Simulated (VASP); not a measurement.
YN:

```
Y N
1.0
     0.00000    2.63372    2.63372
     2.63372    0.00000    2.63372
     2.63372    2.63372    0.00000
Y N
1 1
Cartesian
  0.0000 0.0000 0.0000
  1.3169 1.3169 1.3169
```

Base run:

* Program: VASP 6.6.1
* Functional: r2SCAN
* Potentials or basis: VASP PAW PBE potentials, release 64 (Y_sv, N)
* Cutoff: 660 eV
* k mesh: 8 × 8 × 8
* Occupations: gaussian, width 0.01 eV
* Spin: no spin polarisation

Its results: band gap on the k mesh 2.52 eV (least direct gap 2.58 eV); pressure 0.0 GPa.

Q: The run is repeated on the same cell with these changes: functional from r2SCAN to PBE; cutoff from 660 eV to 600 eV. What comes out?

A: Band gap on the k mesh 2.06 eV (least direct gap 2.21 eV); pressure 0.5 GPa.

Caveats: the structure was generated, so it needn't be the stable form of YN; the PAW data sets were made with another functional, which shifts forces and pressure a little (at least some runs).

A k mesh can miss the band edges.

Wall time of the runs with 2 atoms in the input: PBE single point, 49 s; r2SCAN single point, 2.8 min. They ran on one MPI rank of AMD EPYC 7R13. Launch command: `mpirun -np 1 vasp_std > vasp.out`. The times give a sense of scale, and aren't a controlled comparison. The hosts were shared with other jobs.
